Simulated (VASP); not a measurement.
# RuBrCl in VASP: further runs, part 2 of 2

VASP 6.6.1. Earlier steps stand in the parts before.

### 5 Single point, LDA

This run uses another cell than the first one, of 109.06 Å³/atom, 1.045 times its volume.

INCAR reads:

```
PREC = Accurate
ENCUT = 520
EDIFF = 1E-6
ISMEAR = 0
SIGMA = 0.01
LREAL = F
LASPH = T
NELM = 60
ALGO = Normal
ISIF = 2
LWAVE = F
LCHARG = T
LDIPOL = T
IDIPOL = 3
DIPOL = 0.5 0.5 0.296
GGA = CA
LELF = T
LVHAR = T
LVACPOTAV = T
NBANDS = 21
```

KPOINTS reads:

```
regular mesh
0
Gamma
  12 12 1
```

POSCAR reads:

```
RuBrCl
1.0
    3.5244030017      0.0000000000      0.0000000000
   -1.7622015008      3.0522225326      0.0000000000
    0.0000000000      0.0000000000     30.4143633616
Ru Cl Br
1 1 1
Direct
    0.3333333333      0.6666666667      0.2900895916
    0.6666666667      0.3333333333      0.3493763187
    0.6666666667      0.3333333333      0.2482725467
```

Potentials or basis: VASP PAW LDA potentials, release 64 (Ru_pv, Cl, Br).

Started as:

```sh
cat potpaw_LDA.64/Ru_pv/POTCAR potpaw_LDA.64/Cl/POTCAR potpaw_LDA.64/Br/POTCAR > POTCAR
mpirun -np 1 vasp_std > vasp.out
```

OUTCAR:

```text
PREC = Accurate
   ENCUT = 520
   EDIFF = 1E-6
   ISMEAR = 0
   LREAL = F
   LASPH = T
   NELM = 60
   ISIF = 2
   GGA = CA

 ion  position               nearest neighbor table
   1  0.333  0.667  0.290-   3 2.40   3 2.40   3 2.40   2 2.72   2 2.72   2 2.72
   2  0.667  0.333  0.349-   1 2.72   1 2.72   1 2.72
   3  0.667  0.333  0.248-   1 2.40   1 2.40   1 2.40

  LATTYP: Found a hexagonal cell.
 ALAT       =     3.5244030017
 C/A-ratio  =     8.6296497157

  Lattice vectors:

 A1 = (   3.5244030017,   0.0000000000,   0.0000000000)
 A2 = (  -1.7622015008,   3.0522225326,   0.0000000000)
 A3 = (   0.0000000000,   0.0000000000,  30.4143633616)

Analysis of symmetry for initial positions (statically):
=====================================================================
 Subroutine PRICEL returns:
 Original cell was already a primitive cell.

 Routine SETGRP: Setting up the symmetry group for a
 hexagonal supercell.

 Subroutine GETGRP returns: Found  6 space group operations
 (whereof  6 operations were pure point group operations)
 out of a pool of 24 trial point group operations.

The static configuration has the point symmetry C_3v.

Analysis of symmetry for dynamics (positions and initial velocities):
=====================================================================
 Subroutine PRICEL returns:
 Original cell was already a primitive cell.

 Routine SETGRP: Setting up the symmetry group for a
 hexagonal supercell.

 Subroutine GETGRP returns: Found  6 space group operations
 (whereof  6 operations were pure point group operations)
 out of a pool of 24 trial point group operations.

The dynamic configuration has the point symmetry C_3v.

 Subroutine INISYM returns: Found  6 space group operations
 (whereof  6 operations are pure point group operations),
 and found     1 'primitive' translations

----------------------------------------------------------------------------------------

                                     Primitive cell

  volume of cell :     327.1753

  direct lattice vectors                    reciprocal lattice vectors
     3.524403002  0.000000000  0.000000000     0.283735997  0.163815054  0.000000000
    -1.762201501  3.052222533  0.000000000     0.000000000  0.327630109  0.000000000
     0.000000000  0.000000000 30.414363362     0.000000000  0.000000000  0.032879202

  length of vectors
     3.524403002  3.524403002 30.414363362     0.327630109  0.327630109  0.032879202

  position of ions in fractional coordinates (direct lattice)
     0.333333333  0.666666667  0.290089592
     0.666666667  0.333333333  0.349376319
     0.666666667  0.333333333  0.248272547

  ion indices of the primitive-cell ions
   primitive index   ion index
                 1           1
                 2           2
                 3           3

----------------------------------------------------------------------------------------

 KPOINTS: regular mesh

Automatic generation of k-mesh.
 Grid dimensions read from file:
 generate k-points for:   12   12    1

 Generating k-lattice:

  Cartesian coordinates                     Fractional coordinates (reciprocal lattice)
     0.023644666  0.013651255  0.000000000     0.083333333 -0.000000000  0.000000000
     0.000000000  0.027302509  0.000000000     0.000000000  0.083333333  0.000000000
     0.000000000  0.000000000  0.032879202     0.000000000  0.000000000  1.000000000

  Length of vectors
     0.027302509  0.027302509  0.032879202

  Shift w.r.t. Gamma in fractional coordinates (k-lattice)
     0.000000000  0.000000000  0.000000000

 Subroutine IBZKPT returns following result:
 ===========================================

 Found     19 irreducible k-points:

 Following reciprocal coordinates:
            Coordinates               Weight
  0.000000  0.000000  0.000000      1.000000
  0.083333  0.000000  0.000000      6.000000
  0.166667  0.000000  0.000000      6.000000
  0.250000  0.000000  0.000000      6.000000
  0.333333  0.000000  0.000000      6.000000
  0.416667 -0.000000  0.000000      6.000000
[... 11 lines left out ...]
  0.333333  0.250000  0.000000     12.000000
  0.333333  0.333333  0.000000      2.000000
   k-points           NKPTS =     19   k-points in BZ     NKDIM =     19   number of bands    NBANDS=     21
   number of dos      NEDOS =    301   number of ions     NIONS =      3
   total plane-waves  NPLWV = 188160
   dimension x,y,z NGX =    28 NGY =   28 NGZ =  240
   dimension x,y,z NGXF=    56 NGYF=   56 NGZF=  480
   ions per type =               1   1   1
   NGX,Y,Z   is equivalent  to a cutoff of  13.21, 13.21, 13.12 a.u.
   NGXF,Y,Z  is equivalent  to a cutoff of  26.42, 26.42, 26.24 a.u.
 SYSTEM =  unknown system
   PREC   = accura    normal or accurate (medium, high low for compatibility)
   ISTART =      0    job   : 0-new  1-cont  2-samecut
   ICHARG =      2    charge: 1-file 2-atom 10-const
   ISPIN  =      1    spin polarized calculation?
   LNONCOLLINEAR =      F non collinear calculations
   LSORBIT =      F    spin-orbit coupling
   LASPH  =      T    aspherical Exc in radial PAW
   ENCUT  =  520.0 eV  38.22 Ry    6.18 a.u.   6.55  6.55 56.55*2*pi/ulx,y,z
   NELM   =     60;   NELMIN=  2; NELMDL= -5     # of ELM steps
   EDIFF  = 0.1E-05   stopping-criterion for ELM
   LREAL  =      F    real-space projection
   EDIFFG = 0.1E-04   stopping-criterion for IOM
   NSW    =      0    number of steps for IOM
   IBRION =     -1    ionic relax: 0-MD 1-quasi-New 2-CG
   NFREE  =      0    steps in history (QN), initial steepest desc. (CG)
   ISIF   =      2    stress and relaxation
   ISYM   =      2    0-nonsym 1-usesym 2-fastsym
   POTIM  = 0.5000    time-step for ionic-motion
   TEBEG  =    0.0;   TEEND  =   0.0 temperature during run
   PSTRESS=    0.0 pullay stress
   NELECT =      28.0000    total number of electrons
   NUPDOWN=      -1.0000    fix difference up-down
   EMIN   =  10.00;   EMAX   =-10.00  energy-range for DOS
   EFERMI =   0.00;   METHOD = LEGACY
   ISMEAR =     0;   SIGMA  =   0.01  broadening in eV -4-tet -1-fermi 0-gaus
   EFERMI_NEDOS =   21; number of points for ismear=-14 and -15
   IALGO  =     38    algorithm
   IMIX   =      4    mixing-type and parameters
     AMIX     =   0.40;   BMIX     =  1.00
     AMIX_MAG =   1.60;   BMIX_MAG =  1.00
  volume/ion in A,a.u.               =     109.06       735.96
  Fermi-wavevector in a.u.,A,eV,Ry     =   0.721441  1.363325  7.081516  0.520477
  Thomas-Fermi vector in A             =   1.811149
   LORBIT       =      0    0 simple, 1 ext, 2 COOP (PROOUT), +10 PAW based schemes
   GGA     = CA    functional components
   LHFCALC =     F    Hartree Fock is set to
   AEXX    =    0.0000 exact exchange contribution
   IVDW    =     0    specifies the selected vdW correction
   LEPSILON=     F    determine dielectric tensor
   LRPA    =     F    only Hartree local field effects (RPA)
 non-spin polarized calculation
 Gauss-broadening in eV      SIGMA  =   0.01
  energy-cutoff  :      520.00
  volume of cell :      327.18
 maximum number of plane-waves:      8921
 NGX is ok and might be reduce to    28
   NGX = 13   NGY = 13   NGZ =113

 dipolmoment           0.000000      0.000000     -0.000001 electrons x Angstroem

 number of electron      27.9999998 magnetization

 dipolmoment           0.000000      0.000000      0.169133 electrons x Angstroem

 Free energy of the ion-electron system (eV)
  ---------------------------------------------------
  ext. energy  EPLUGINS =         0.00000000
  ---------------------------------------------------
  free energy    TOTEN  =       -14.09713308 eV

  energy without entropy =      -14.09713308  energy(sigma->0) =      -14.09713308

 E-fermi :  -2.9590     XC(G=0):  -2.3920

 val. band max:       -3.0463809698   @ k =   0.3333   0.3333   0.0000
 cond. band min:      -2.7147586759   @ k =   0.5000   0.0000   0.0000
 fundamental gap:      0.3316222938
 Fermi energy:        -2.9590135174

 k-point     1 :       0.0000    0.0000    0.0000
  band No.  band energies     occupation
      1     -45.7416      2.00000
      2     -45.4899      2.00000
      3     -45.4899      2.00000
      4     -21.0404      2.00000
      5     -18.1256      2.00000
      6     -10.0068      2.00000
[... 430 lines left out ...]
      5     -17.5985      2.00000
      6     -10.1640      2.00000
[... 13 lines left out ...]
     20       4.7661      0.00000
     21       5.0741      0.00000

------------------------ aborting loop because EDIFF is reached ----------------------------------------

  FORCE on cell =-STRESS in cart. coord.  units (eV):
  Direction    XX          YY          ZZ          XY          YZ          ZX
  --------------------------------------------------------------------------------------
  -------------------------------------------------------------------------------------
  Total       -2.2010028     -2.2010028     -1.8223631     -0.0000000      0.0000000      0.0000000
  in kB      -10.7783107    -10.7783107     -8.9241119     -0.0000000      0.0000000      0.0000000
  external PRESSURE =     -10.1602444 kB  Pullay stress =       0.0000000 kB

 VOLUME and BASIS-vectors are now :
 -----------------------------------------------------------------------------
  energy-cutoff  :      520.00
  volume of cell :      327.18
      direct lattice vectors                 reciprocal lattice vectors
     3.524403002  0.000000000  0.000000000     0.283735997  0.163815054  0.000000000
    -1.762201501  3.052222533  0.000000000     0.000000000  0.327630109  0.000000000
     0.000000000  0.000000000 30.414363362     0.000000000  0.000000000  0.032879202

 POSITION                                       TOTAL-FORCE (eV/Angst)
 -----------------------------------------------------------------------------------
     -0.00000      2.03482      8.82289        -0.000000     -0.000000     -0.394030
      1.76220      1.01741     10.62606        -0.000000     -0.000000     -0.424906
      1.76220      1.01741      7.55105         0.000000      0.000000      0.818936
 -----------------------------------------------------------------------------------
    total drift:                               -0.000000     -0.000000     -0.000333

  FREE ENERGIE OF THE ION-ELECTRON SYSTEM (eV)
  ---------------------------------------------------
  free  energy   TOTEN  =       -14.0971330791 eV

  energy  without entropy=      -14.0971330791  energy(sigma->0) =      -14.09713308

 vacuum level on the upper side and lower side of the slab         3.435         0.591
```

It took 2.1 min on 1 thread of Intel Xeon 6975P-C (Granite Rapids), shared host; peak memory 0.43 GiB.

Results:

```
Free energy            : -14.0971 eV
Largest force          : 0.819 eV/Å
Band gap on the k mesh : 0.33 eV, indirect (least direct gap 0.61 eV)
```

Forces in eV/Å, atoms in the order of the input:
```
Ru   0.000  0.000 -0.394
Cl   0.000  0.000 -0.425
Br   0.000  0.000  0.819
```

### 6 Single point, PBE

This run uses another cell than the first one, of 110.28 Å³/atom, 1.056 times its volume.

INCAR reads:

```
PREC = Accurate ; ENCUT = 520
EDIFF = 1E-6 ; ISMEAR = -1
SIGMA = 0.02 ; LREAL = False
LASPH = True ; NELM = 60
ALGO = Normal ; ISIF = 2
LWAVE = False ; LCHARG = False
LDIPOL = True ; IDIPOL = 3
DIPOL = 0.5 0.5 0.296 ; GGA = PE
NBANDS = 21
```

KPOINTS reads:

```
Automatic mesh
0
Gamma
  12 12 1
```

POSCAR reads:

```
RuBrCl
1.0
    3.5441559964      0.0000000000      0.0000000000
   -1.7720779982      3.0693291279      0.0000000000
    0.0000000000      0.0000000000     30.4143633616
Ru Cl Br
1 1 1
Direct
    0.3333333333      0.6666666667      0.2898052133
    0.6666666667      0.3333333333      0.3496097045
    0.6666666667      0.3333333333      0.2483235392
```

Potentials or basis: VASP PAW PBE potentials, release 64 (Ru_pv, Cl, Br).

Started as:

```sh
cat potpaw_PBE.64/Ru_pv/POTCAR potpaw_PBE.64/Cl/POTCAR potpaw_PBE.64/Br/POTCAR > POTCAR
mpirun -np 1 vasp_std > vasp.out
```

Wall time 2.4 min (1 thread of Intel Xeon 6975P-C (Granite Rapids), shared host); peak memory 0.52 GiB.

Results (log left out):

| Property | Result |
| --- | --- |
| Free energy | -11.8759 eV |
| Largest force | 0.024 eV/Å |
| Band gap on the k mesh | 0.40 eV, indirect (least direct gap 0.69 eV) |

Forces on the atoms (eV/Å):
```
Ru   0.000  0.000  0.024
Cl   0.000  0.000 -0.004
Br   0.000  0.000 -0.020
```

Levels at points of the mesh, in eV from the valence-band top:
| k point | band 12 | band 13 | band 14 | band 15 | band 16 | band 17 |
| --- | --- | --- | --- | --- | --- | --- |
| (0.00, 0.00, 0.00) | -1.03 | -0.56 | -0.56 | 0.67 | 0.67 | 2.43 |
| (0.50, 0.00, 0.00) | -1.83 | -0.59 | -0.53 | 0.40 | 0.88 | 4.30 |

### 7 Summary

```tsv
level	potentials or basis	cell	smearing	gap on the mesh (eV)	largest force (eV/Å)
LDA	VASP PAW LDA potentials, release 64 (Ru_pv, Cl, Br)	a = 3.448, b = 3.448, c = 30.414 Å, angles 90.0, 90.0, 120.0°, 3 atoms	fermi-dirac 0.02 eV	0.39	0.06
PBEsol	VASP PAW PBE potentials, release 64 (Ru_pv, Cl, Br)	a = 3.481, b = 3.481, c = 30.414 Å, angles 90.0, 90.0, 120.0°, 3 atoms	fermi-dirac 0.02 eV	0.40	0.03
PBE	VASP PAW PBE potentials, release 64 (Ru_pv, Cl, Br)	a = 3.524, b = 3.524, c = 30.414 Å, angles 90.0, 90.0, 120.0°, 3 atoms	fermi-dirac 0.02 eV	0.40	0.14
LDA	VASP PAW LDA potentials, release 64 (Ru_pv, Cl, Br)	a = 3.524, b = 3.524, c = 30.414 Å, angles 90.0, 90.0, 120.0°, 3 atoms	gaussian 0.01 eV	0.33	0.82
PBE	VASP PAW PBE potentials, release 64 (Ru_pv, Cl, Br)	a = 3.544, b = 3.544, c = 30.414 Å, angles 90.0, 90.0, 120.0°, 3 atoms	fermi-dirac 0.02 eV	0.40	0.02
```

Alike in all rows: task single point; no spin polarisation; k mesh 12 × 12 × 1; cutoff (eV) 520.

Caveats: the PAW data sets were made with another functional, which shifts forces and pressure a little (some runs).

Total energies depend on the potentials used, so only differences within one code and one set of settings carry meaning.
